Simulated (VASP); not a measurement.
H2, in a box:

```
CELL_PARAMETERS angstrom
11.00000 0.00000 0.00000
0.00000 11.50000 0.00000
0.00000 0.00000 12.00000
ATOMIC_POSITIONS crystal
H 0.45455 0.47826 0.46666
H 0.45455 0.47826 0.52918
```

Base run:

```yaml
Program: VASP 6.6.1
Functional: LDA
Potentials_or_basis: VASP PAW LDA potentials, release 64 (H)
Cutoff: 400 eV
k_mesh: 1 × 1 × 1
Occupations: gaussian, width 0.01 eV
Spin: no spin polarisation
```

Its results: gap between the frontier levels 10.09 eV; largest force 0.546 eV/Å.

Task: The run is repeated on the same cell with these changes: functional from LDA to PBE; potentials or basis from VASP PAW LDA potentials, release 64 (H) to VASP PAW PBE potentials, release 64 (H). What comes out?

Result: Gap between the frontier levels 10.17 eV; largest force 0.013 eV/Å.

Timing: of two timed runs behind this (inputs of 2 atoms), the shorter took 9.8 s of wall time and the longer 21 s, on one MPI rank of AMD EPYC 9R45 (Zen 5). The hosts were shared with other jobs.
